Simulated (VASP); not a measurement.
Input of a VASP 6.6.1 run:

INCAR

```
SYSTEM = CoO
  ALGO = Normal
  EDIFF = 1E-7
  ENCUT = 520
  GGA = PS
  ISIF = 2
  ISMEAR = -1
  ISPIN = 2
  LASPH = .True.
  LCHARG = .False.
  LMAXMIX = 4
  LORBIT = 11
  LREAL = .False.
  LWAVE = .False.
  MAGMOM = 2 0
  NBANDS = 18
  NELM = 150
  PREC = Accurate
  SIGMA = 0.05
```

File KPOINTS:

```
k-points
0
Gamma
  16 16 16
  0 0 0
```

POSCAR

```
CoO
1.0
   -0.0213150000      2.1208425000      2.1208425000
    2.1208425000     -0.0213150000      2.1208425000
    2.1208425000      2.1208425000     -0.0213150000
Co O
1 1
Direct
    0.0000000000      0.0000000000      0.0000000000
    0.5000000000      0.5000000000      0.5000000000
```

Potentials or basis: VASP PAW PBE potentials, release 64 (Co, O).

Launch:

```console
$ cat potpaw_PBE.64/Co/POTCAR potpaw_PBE.64/O/POTCAR > POTCAR
$ mpirun -np 1 vasp_std > vasp.out
```

Estimate the site moments.

Co +2.57; O +0.32 μB.

Estimate the net moment.

2.94 μB per cell.

Predict the pressure.

-11.2 GPa.

Stress tensor (GPa, compression positive):
```
-11.24  -0.16  -0.16
 -0.16 -11.24  -0.16
 -0.16  -0.16 -11.24
```

Caveat: the cell differs from its parent crystal (equal xy, yz and zx shear strains of -1 %); the cell stands under tension; the PAW data sets were made with another functional, which shifts forces and pressure a little; a cell with one magnetic atom can't hold antiferromagnetic order, which such compounds often take.

Timing: the PBEsol single point behind this (2 atoms in its input) took 5 min (wall time) on one MPI rank of Intel Xeon 8259CL. The host was shared with other jobs, which can slow a run.
